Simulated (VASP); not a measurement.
# Fe (Fmmm) in VASP: further runs

Aim: see how the results for Fe move with the level of theory and the settings. Levels: PBE, PBEsol-based screened hybrid with 25 % exact exchange, r2SCANh+D3(BJ), revPBE+D3(BJ). Tasks: single point, relaxation of cell and atoms.

Program: VASP 6.6.1. These are calculated values, not measurements. Logs are shortened: lines on timing, memory, paths and dates and some standing lists are left out, and cuts for length are marked.

## (1) The cell of the first run

It takes space group Fmmm (No. 69, orthorhombic). The conventional cell has a = 2.997 Å, b = 3.883 Å, c = 3.930 Å, α = 90.00°, β = 90.00°, γ = 90.00°. Within 3.2 Å of Fe (site symmetry mmm) lie 14 Fe at 2.45 to 3.00 Å.

## (2) Single point, PBE, collinear spin, ferromagnetic start

Contents of INCAR:

```
PREC = Accurate ; ENCUT = 520
EDIFF = 1E-6 ; ISMEAR = 0
SIGMA = 0.025 ; LREAL = F
LASPH = T ; NELM = 150
ALGO = Fast ; ISIF = 2
LWAVE = F ; LCHARG = F
ISPIN = 2 ; MAGMOM = 3
LORBIT = 11 ; LMAXMIX = 4
GGA = PE ; NBANDS = 14
```

Contents of KPOINTS:

```
Automatic mesh
0
Gamma
  13 13 13
```

Contents of POSCAR:

```
Fe
1.0
    0.0000000000      1.9417396906      1.9651051623
    1.4984397099      0.0000000000      1.9651051623
    1.4984397099      1.9417396906      0.0000000000
Fe
1
Direct
    0.0000000000      0.0000000000      0.0000000000
```

Potentials or basis: VASP PAW PBE potentials, release 64 (Fe).

Command:

```sh
cat potpaw_PBE.64/Fe/POTCAR > POTCAR
mpirun -np 1 vasp_std > vasp.out
```

OUTCAR:

```text
PREC = Accurate
   ENCUT = 520
   EDIFF = 1E-6
   ISMEAR = 0
   LREAL = F
   LASPH = T
   NELM = 150
   ISIF = 2
   ISPIN = 2
   LORBIT = 11
   GGA = PE

 ion  position               nearest neighbor table
   1  0.000  0.000  0.000-

  LATTYP: Found a face centered orthorhombic cell.
 ALAT       =     2.9968794198
 B/A-ratio  =     1.2958410524
 C/A-ratio  =     1.3114342535

  Lattice vectors:

 A1 = (   0.0000000000,   1.9417396906,   1.9651051623)
 A2 = (   1.4984397099,   0.0000000000,   1.9651051623)
 A3 = (   1.4984397099,   1.9417396906,   0.0000000000)

Analysis of symmetry for initial positions (statically):
=====================================================================
 Subroutine PRICEL returns:
 Original cell was already a primitive cell.

 Routine SETGRP: Setting up the symmetry group for a
 face centered orthorhombic supercell.

 Subroutine GETGRP returns: Found  8 space group operations
 (whereof  8 operations were pure point group operations)
 out of a pool of  8 trial point group operations.

The static configuration has the point symmetry D_2h.

Analysis of symmetry for dynamics (positions and initial velocities):
=====================================================================
 Subroutine PRICEL returns:
 Original cell was already a primitive cell.

 Routine SETGRP: Setting up the symmetry group for a
 face centered orthorhombic supercell.

 Subroutine GETGRP returns: Found  8 space group operations
 (whereof  8 operations were pure point group operations)
 out of a pool of  8 trial point group operations.

The dynamic configuration has the point symmetry D_2h.

Analysis of structural, dynamic, and magnetic symmetry:
=====================================================================
 Subroutine PRICEL returns:
 Original cell was already a primitive cell.

 Routine SETGRP: Setting up the symmetry group for a
 face centered orthorhombic supercell.

 Subroutine GETGRP returns: Found  8 space group operations
 (whereof  8 operations were pure point group operations)
 out of a pool of  8 trial point group operations.

The overall configuration has the point symmetry D_2h.

 Subroutine INISYM returns: Found  8 space group operations
 (whereof  8 operations are pure point group operations),
 and found     1 'primitive' translations

----------------------------------------------------------------------------------------

                                     Primitive cell

  volume of cell :      11.4353

  direct lattice vectors                    reciprocal lattice vectors
     0.000000000  1.941739691  1.965105162    -0.333680426  0.257501045  0.254439309
     1.498439710  0.000000000  1.965105162     0.333680426 -0.257501045  0.254439309
     1.498439710  1.941739691  0.000000000     0.333680426  0.257501045 -0.254439309

  length of vectors
     2.762605894  2.471226388  2.452687218     0.492329947  0.492329947  0.492329947

  position of ions in fractional coordinates (direct lattice)
     0.000000000  0.000000000  0.000000000

  ion indices of the primitive-cell ions
   primitive index   ion index
                 1           1

----------------------------------------------------------------------------------------

 KPOINTS: Automatic mesh

Automatic generation of k-mesh.
 Grid dimensions read from file:
 generate k-points for:   13   13   13

 Generating k-lattice:

  Cartesian coordinates                     Fractional coordinates (reciprocal lattice)
    -0.025667725  0.019807773  0.019572255     0.076923077  0.000000000  0.000000000
     0.025667725 -0.019807773  0.019572255     0.000000000  0.076923077 -0.000000000
     0.025667725  0.019807773 -0.019572255     0.000000000 -0.000000000  0.076923077

  Length of vectors
     0.037871534  0.037871534  0.037871534

  Shift w.r.t. Gamma in fractional coordinates (k-lattice)
     0.000000000  0.000000000  0.000000000

 Subroutine IBZKPT returns following result:
 ===========================================

 Found    343 irreducible k-points:

 Following reciprocal coordinates:
            Coordinates               Weight
  0.000000  0.000000  0.000000      1.000000
  0.076923  0.000000 -0.000000      8.000000
  0.153846 -0.000000  0.000000      8.000000
  0.230769 -0.000000 -0.000000      8.000000
  0.307692 -0.000000  0.000000      8.000000
  0.384615  0.000000  0.000000      8.000000
[... 16 lines left out ...]
  0.384615  0.153846  0.000000      8.000000
  0.461538  0.153846 -0.000000      8.000000
 [... further k-points ...]
   k-points           NKPTS =    343   k-points in BZ     NKDIM =    343   number of bands    NBANDS=     14
   number of dos      NEDOS =    301   number of ions     NIONS =      1
   total plane-waves  NPLWV =   7776
   dimension x,y,z NGX =    24 NGY =   18 NGZ =   18
   dimension x,y,z NGXF=    48 NGYF=   36 NGZF=   36
   ions per type =               1
   NGX,Y,Z   is equivalent  to a cutoff of  14.44, 12.11, 12.20 a.u.
   NGXF,Y,Z  is equivalent  to a cutoff of  28.89, 24.22, 24.40 a.u.
 SYSTEM =  unknown system
   PREC   = accura    normal or accurate (medium, high low for compatibility)
   ISTART =      0    job   : 0-new  1-cont  2-samecut
   ICHARG =      2    charge: 1-file 2-atom 10-const
   ISPIN  =      2    spin polarized calculation?
   LNONCOLLINEAR =      F non collinear calculations
   LSORBIT =      F    spin-orbit coupling
   LASPH  =      T    aspherical Exc in radial PAW
   ENCUT  =  520.0 eV  38.22 Ry    6.18 a.u.   5.14  4.59  4.56*2*pi/ulx,y,z
   NELM   =    150;   NELMIN=  2; NELMDL= -5     # of ELM steps
   EDIFF  = 0.1E-05   stopping-criterion for ELM
   LREAL  =      F    real-space projection
   EDIFFG = 0.1E-04   stopping-criterion for IOM
   NSW    =      0    number of steps for IOM
   IBRION =     -1    ionic relax: 0-MD 1-quasi-New 2-CG
   NFREE  =      0    steps in history (QN), initial steepest desc. (CG)
   ISIF   =      2    stress and relaxation
   ISYM   =      2    0-nonsym 1-usesym 2-fastsym
   POTIM  = 0.5000    time-step for ionic-motion
   TEBEG  =    0.0;   TEEND  =   0.0 temperature during run
   PSTRESS=    0.0 pullay stress
   NELECT =       8.0000    total number of electrons
   NUPDOWN=      -1.0000    fix difference up-down
   EMIN   =  10.00;   EMAX   =-10.00  energy-range for DOS
   EFERMI =   0.00;   METHOD = LEGACY
   ISMEAR =     0;   SIGMA  =   0.03  broadening in eV -4-tet -1-fermi 0-gaus
   EFERMI_NEDOS =   21; number of points for ismear=-14 and -15
   IALGO  =     68    algorithm
   IMIX   =      4    mixing-type and parameters
     AMIX     =   0.40;   BMIX     =  1.00
     AMIX_MAG =   1.60;   BMIX_MAG =  1.00
  volume/ion in A,a.u.               =      11.44        77.17
  Fermi-wavevector in a.u.,A,eV,Ry     =   1.453303  2.746344 28.736719  2.112089
  Thomas-Fermi vector in A             =   2.570585
   LORBIT       =     11    0 simple, 1 ext, 2 COOP (PROOUT), +10 PAW based schemes
   GGA     = PE    functional components
   LHFCALC =     F    Hartree Fock is set to
   AEXX    =    0.0000 exact exchange contribution
   IVDW    =     0    specifies the selected vdW correction
   LEPSILON=     F    determine dielectric tensor
   LRPA    =     F    only Hartree local field effects (RPA)
 spin polarized calculation
 RMM-DIIS sequential band-by-band and
 Gauss-broadening in eV      SIGMA  =   0.03
  energy-cutoff  :      520.00
  volume of cell :       11.44
 maximum number of plane-waves:       337
 NGX is ok and might be reduce to    24

 number of electron       8.0000000 magnetization       2.1908136

 Free energy of the ion-electron system (eV)
  ---------------------------------------------------
  ext. energy  EPLUGINS =         0.00000000
  ---------------------------------------------------
  free energy    TOTEN  =        -8.22120126 eV

  energy without entropy =       -8.22076675  energy(sigma->0) =       -8.22098400

 E-fermi :   5.7903     XC(G=0): -13.0783

 val. band max:        5.7899001762   @ k =  -0.3846   0.1538   0.0769
 cond. band min:       5.7918691463   @ k =   0.4615   0.3846  -0.0000
 fundamental gap:      0.0019689701
 Fermi energy:         5.7902865346

 spin component 1

 k-point     1 :       0.0000    0.0000    0.0000
  band No.  band energies     occupation
      1      -2.6329      1.00000
      2       3.3370      1.00000
      3       3.4189      1.00000
      4       3.7485      1.00000
      5       4.4402      1.00000
      6       4.8254      1.00000
      7      29.6410      0.00000
      8      31.1192      0.00000
      9      31.3769      0.00000
     10      35.2909      0.00000
     11      36.3655      0.00000
     12      36.6162      0.00000
     13      37.1453      0.00000
     14      37.2393      0.00000
[... 375 lines left out ...]
 k-point    24 :       0.4615    0.1538   -0.0000
  band No.  band energies     occupation
      1       1.3103      1.00000
      2       2.6442      1.00000
      3       3.4235      1.00000
      4       4.4647      1.00000
      5       5.1923      1.00000
      6       7.0655      0.00000
      7      15.5263      0.00000
      8      21.3618      0.00000
      9      26.0106      0.00000
     10      31.6695      0.00000
     11      34.9347      0.00000
     12      38.3590      0.00000
     13      44.6988      0.00000
     14      46.3297      0.00000

 [... further k-points ...]

 spin component 2

 k-point     1 :       0.0000    0.0000    0.0000
  band No.  band energies     occupation
      1      -2.4751      1.00000
      2       5.1529      1.00000
      3       5.3151      1.00000
      4       5.8041      0.21806
      5       7.0685      0.00000
      6       7.6795      0.00000
      7      29.3479      0.00000
      8      30.8918      0.00000
      9      31.1905      0.00000
     10      35.6330      0.00000
     11      36.3691      0.00000
     12      37.6601      0.00000
     13      37.7786      0.00000
     14      37.8531      0.00000
[... 375 lines left out ...]
 k-point    24 :       0.4615    0.1538   -0.0000
  band No.  band energies     occupation
      1       2.2962      1.00000
      2       4.4012      1.00000
      3       4.7121      1.00000
      4       6.9288      0.00000
      5       7.8423      0.00000
      6       8.8445      0.00000
      7      16.4817      0.00000
      8      21.8899      0.00000
      9      26.5038      0.00000
     10      31.8352      0.00000
     11      35.3062      0.00000
     12      38.8573      0.00000
     13      44.8330      0.00000
     14      46.9269      0.00000

 [... further k-points ...]

------------------------ aborting loop because EDIFF is reached ----------------------------------------

  FORCE on cell =-STRESS in cart. coord.  units (eV):
  Direction    XX          YY          ZZ          XY          YZ          ZX
  --------------------------------------------------------------------------------------
  -------------------------------------------------------------------------------------
  Total       -0.4697890      0.1046436      0.0564504     -0.0000000      0.0000000      0.0000000
  in kB      -65.8214352     14.6614594      7.9091807     -0.0000000      0.0000000      0.0000000
  external PRESSURE =     -14.4169317 kB  Pullay stress =       0.0000000 kB

 VOLUME and BASIS-vectors are now :
 -----------------------------------------------------------------------------
  energy-cutoff  :      520.00
  volume of cell :       11.44
      direct lattice vectors                 reciprocal lattice vectors
     0.000000000  1.941739691  1.965105162    -0.333680426  0.257501045  0.254439309
     1.498439710  0.000000000  1.965105162     0.333680426 -0.257501045  0.254439309
     1.498439710  1.941739691  0.000000000     0.333680426  0.257501045 -0.254439309

 POSITION                                       TOTAL-FORCE (eV/Angst)
 -----------------------------------------------------------------------------------
      0.00000      0.00000      0.00000         0.000000      0.000000      0.000000
 -----------------------------------------------------------------------------------
    total drift:                                0.000000      0.000000      0.000000

  FREE ENERGIE OF THE ION-ELECTRON SYSTEM (eV)
  ---------------------------------------------------
  free  energy   TOTEN  =        -8.2212012639 eV

  energy  without entropy=       -8.2207667456  energy(sigma->0) =       -8.22098400

 total charge

# of ion       s       p       d       tot
------------------------------------------
    1        0.484   0.535   6.237   7.256

 magnetization (x)

# of ion       s       p       d       tot
------------------------------------------
    1       -0.015  -0.057   2.263   2.191
```

Run time: 2.8 min. Hardware: 1 thread of Intel Xeon 8259CL, shared host; peak memory 0.2 GiB.

What came out:

```yaml
Free_energy: -8.2212 eV
Pressure: -1.4 GPa
Net_moment: 2.19 μB per cell
Site_moments: Fe +2.19 μB
Valence_electrons_inside_the_program's_atomic_spheres: Fe 7.26
```

Stress tensor (GPa, compression positive):
```
-6.58  0.00  0.00
 0.00  1.47  0.00
 0.00  0.00  0.79
```

Caveat: the stress differs along the axes, from -7 to 1 GPa.

## (3) Single point, PBE, collinear spin, ferromagnetic start

Contents of INCAR:

```
ALGO     = Normal         # electronic algorithm
EDIFF    = 1E-6           # SCF threshold, eV
ENCUT    = 520            # plane-wave cutoff, eV
GGA      = PE             # functional
ISIF     = 2              # what is computed and relaxed
ISMEAR   = 0              # smearing method
ISPIN    = 2              # spin polarisation
LASPH    = True           # aspherical terms in the spheres
LCHARG   = True           # write CHGCAR
LELF     = True           # ELF
LMAXMIX  = 4              # l up to which the mixer works
LORBIT   = 11             # projections on sites
LREAL    = False          # projectors in reciprocal space
LVHAR    = True         
LWAVE    = False          # write WAVECAR
MAGMOM   = 3              # initial moments
NBANDS   = 14             # bands
NELM     = 150            # most SCF steps
PREC     = Accurate       # precision mode
SIGMA    = 0.026000000000000002 # smearing width, eV
```

Contents of KPOINTS:

```
k-points
0
Gamma
  13 13 13
```

POSCAR is that of step 2.

Potentials or basis: VASP PAW PBE potentials, release 64 (Fe).

Command:

```sh
cat potpaw_PBE.64/Fe/POTCAR > POTCAR
mpirun -np 1 vasp_std > vasp.out
```

Run time: 2.7 min. Hardware: 1 thread of Intel Xeon 8259CL, shared host; peak memory 0.2 GiB.

The run converged. Its results:

- Free energy: -8.2212 eV
- Pressure: -1.1 GPa
- Net moment: 2.19 μB per cell
- Site moments: Fe +2.19 μB
- Valence electrons inside the program's atomic spheres: Fe 7.26

Stress tensor (GPa, compression positive):
```
-6.29  0.00  0.00
 0.00  1.77  0.00
 0.00  0.00  1.08
```

Levels at points of the mesh, in eV from the Fermi level:
Spin up:
```
           k point  band 2  band 3  band 4  band 5  band 6  band 7  band 8  band 9
(0.00, 0.00, 0.00)   -2.45   -2.37   -2.04   -1.35   -0.96   23.85   25.33   25.59
```
Spin down:
| k point | band 1 | band 2 | band 3 | band 4 | band 5 | band 6 | band 7 | band 8 |
| --- | --- | --- | --- | --- | --- | --- | --- | --- |
| (0.00, 0.00, 0.00) | -8.26 | -0.64 | -0.48 | 0.01 | 1.28 | 1.89 | 23.56 | 25.10 |

Caveat: the stress differs along the axes, from -6 to 2 GPa.

## (4) Single point, PBEsol-based screened hybrid with 25 % exact exchange, collinear spin, ferromagnetic start

POSCAR is that of step 3.

Contents of INCAR.step1:

```
SYSTEM = Fe
PREC = Accurate ; ENCUT = 510
EDIFF = 1E-5 ; ISMEAR = -1
SIGMA = 0.05 ; LREAL = .False.
LASPH = .True. ; NELM = 200
ALGO = Normal ; ISIF = 2
LWAVE = .True. ; LCHARG = .False.
ISPIN = 2 ; MAGMOM = 3
LORBIT = 11 ; LMAXMIX = 4
NBANDS = 18 ; GGA = PE
GGA_COMPAT = .False.
```

Contents of INCAR.step2:

```
SYSTEM = Fe
PREC = Accurate ; ENCUT = 510
EDIFF = 1E-6 ; ISMEAR = -1
SIGMA = 0.05 ; LREAL = .False.
LASPH = .True. ; NELM = 200
ALGO = Normal ; ISIF = 2
LWAVE = .False. ; LCHARG = .False.
ISPIN = 2 ; MAGMOM = 3
LORBIT = 11 ; LMAXMIX = 4
GGA = PS ; LHFCALC = .True.
AEXX = 0.25 ; HFSCREEN = 0.207
PRECFOCK = Normal ; NBANDS = 18
ISTART = 1 ; GGA_COMPAT = .False.
```

Contents of KPOINTS:

```
Automatic mesh
0
Gamma
  7 7 7
  0 0 0
```

Potentials or basis: VASP PAW PBE potentials, release 64 (Fe_sv).

Command:

```sh
cat potpaw_PBE.64/Fe_sv/POTCAR > POTCAR
cp INCAR.step1 INCAR
mpirun -np 1 vasp_std > vasp.out
cp INCAR.step2 INCAR
mpirun -np 1 vasp_std > vasp.out
```

OUTCAR:

```text
SYSTEM = Fe
   PREC = Accurate
   ENCUT = 510
   EDIFF = 1E-6
   ISMEAR = -1
   LREAL = .False.
   LASPH = .True.
   NELM = 200
   ISIF = 2
   ISPIN = 2
   LORBIT = 11
   GGA = PS
   LHFCALC = .True.
   AEXX = 0.25
   HFSCREEN = 0.207
   PRECFOCK = Normal
   ISTART = 1

 ion  position               nearest neighbor table
   1  0.000  0.000  0.000-

  LATTYP: Found a face centered orthorhombic cell.
 ALAT       =     2.9968794198
 B/A-ratio  =     1.2958410524
 C/A-ratio  =     1.3114342535
[... 1227 lines left out ...]
  --------------------------------------------------------------------------------------
  -------------------------------------------------------------------------------------
  Total        0.2767195      0.6187647      0.5021098      0.0000000      0.0000000      0.0000000
  in kB       38.7707510     86.6942022     70.3498595      0.0000000      0.0000000      0.0000000
  external PRESSURE =      65.2716042 kB  Pullay stress =       0.0000000 kB

 VOLUME and BASIS-vectors are now :
 -----------------------------------------------------------------------------
  energy-cutoff  :      510.00
  volume of cell :       11.44
      direct lattice vectors                 reciprocal lattice vectors
     0.000000000  1.941739691  1.965105162    -0.333680426  0.257501045  0.254439309
     1.498439710  0.000000000  1.965105162     0.333680426 -0.257501045  0.254439309
     1.498439710  1.941739691  0.000000000     0.333680426  0.257501045 -0.254439309

 POSITION                                       TOTAL-FORCE (eV/Angst)
 -----------------------------------------------------------------------------------
      0.00000      0.00000      0.00000         0.000000      0.000000      0.000000
 -----------------------------------------------------------------------------------
    total drift:                                0.000000     -0.000000      0.000000

  FREE ENERGIE OF THE ION-ELECTRON SYSTEM (eV)
  ---------------------------------------------------
  free  energy   TOTEN  =       -12.0897981128 eV

  energy  without entropy=      -12.0867298086  energy(sigma->0) =      -12.08826396

 total charge

# of ion       s       p       d       tot
------------------------------------------
    1        2.188   6.035   5.485  13.708

 magnetization (x)

# of ion       s       p       d       tot
------------------------------------------
    1       -0.007  -0.026   3.050   3.017
```

OSZICAR.step1:

```text
N       E                     dE             d eps       ncg     rms          rms(c)
DAV:   1     0.185176541106E+03    0.18518E+03   -0.88845E+03  5000   0.126E+03
DAV:   2    -0.247845215467E+01   -0.18765E+03   -0.17488E+03  4640   0.395E+02
DAV:   3    -0.925333937939E+01   -0.67749E+01   -0.67219E+01  5436   0.902E+01
DAV:   4    -0.932495850145E+01   -0.71619E-01   -0.71607E-01  5340   0.944E+00
DAV:   5    -0.932636626418E+01   -0.14078E-02   -0.14077E-02  5290   0.136E+00    0.129E+01
DAV:   6    -0.846980957552E+01    0.85656E+00   -0.28309E+00  5266   0.463E+01    0.112E+01
DAV:   7    -0.835894255440E+01    0.11087E+00   -0.44313E-01  5412   0.170E+01    0.490E+00
DAV:   8    -0.834971099466E+01    0.92316E-02   -0.65460E-03  5224   0.106E+00    0.146E+00
DAV:   9    -0.834318241436E+01    0.65286E-02   -0.40737E-03  6966   0.111E+00    0.296E-01
DAV:  10    -0.834304560590E+01    0.13681E-03   -0.88446E-04  5400   0.676E-01    0.454E-02
DAV:  11    -0.834306780307E+01   -0.22197E-04   -0.16589E-05  4892   0.638E-02    0.332E-02
DAV:  12    -0.834306525957E+01    0.25435E-05   -0.56202E-06  3172   0.339E-02
   1 F= -.83430653E+01 E0= -.83388014E+01  d E =-.852771E-02  mag=     2.1989
```

Wall time 3.1 h (1 thread of Intel Xeon Platinum 8375C at 2.90GHz (Ice Lake), shared host); peak memory 0.25 GiB.

Results:

- Free energy: -12.0898 eV
- Pressure: 6.5 GPa
- Net moment: 2.87 μB per cell
- Site moments: Fe +3.02 μB
- Valence electrons inside the program's atomic spheres: Fe 13.71

Caveat: the k points lie up to 0.44 Å⁻¹ apart; the PAW data sets were made with another functional, which shifts forces and pressure a little.

(Continued in part 2 of 2.)
